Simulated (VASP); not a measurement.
Here is a VASP 6.6.1 calculation.

The input INCAR:

```
SYSTEM = MgZr2O2
ALGO     = Normal         ! electronic algorithm
EDIFF    = 1E-6           ! SCF threshold, eV
ENCUT    = 520            ! plane-wave cutoff, eV
GGA      = PE             ! functional
ISIF     = 2              ! what is computed and relaxed
ISMEAR   = 0              ! smearing method
LASPH    = .True.         ! aspherical terms in the spheres
LCHARG   = .True.         ! write CHGCAR
LELF     = .True.         ! ELF
LREAL    = .False.        ! projectors in reciprocal space
LVHAR    = .True.       
LWAVE    = .False.        ! write WAVECAR
NBANDS   = 27             ! bands
NELM     = 100            ! most SCF steps
PREC     = Accurate       ! precision mode
SIGMA    = 0.1            ! smearing width, eV
```

Contents of KPOINTS:

```
k-points
0
Gamma
  6 6 10
  0 0 0
```

File POSCAR:

```
MgZr2O2
1.0
    5.8387473354      0.0000000000      0.0000000000
    0.0000000000      5.8387473354      0.0000000000
    0.0000000000      0.0000000000      3.9902065024
Mg Zr O
1 2 2
Direct
    0.5000000000      0.5000000000      0.5000000000
    0.0000000000      0.5000000000      0.5000000000
    0.5000000000      0.0000000000      0.5000000000
    0.0000000000      0.5000000000      0.0000000000
    0.5000000000      0.0000000000      0.0000000000
```

Potentials or basis: VASP PAW PBE potentials, release 64 (Mg, Zr_sv, O).

The run is started by

```bash
$ cat potpaw_PBE.64/Mg/POTCAR potpaw_PBE.64/Zr_sv/POTCAR potpaw_PBE.64/O/POTCAR > POTCAR
$ mpirun -np 1 vasp_std > vasp.out
```

Estimate the pressure.

0.1 GPa.

Predict the band gap on the k mesh.

zero (bands 19 and 20 overlap by 0.22 eV).

Stress tensor (GPa, compression positive):
```
-0.04  0.00  0.00
 0.00 -0.04  0.00
 0.00  0.00  0.45
```

Timing: the PBE single point behind this (5 atoms in its input) took 3.1 min on one MPI rank of Intel Xeon 8481C. The host was shared, so the time is rough.
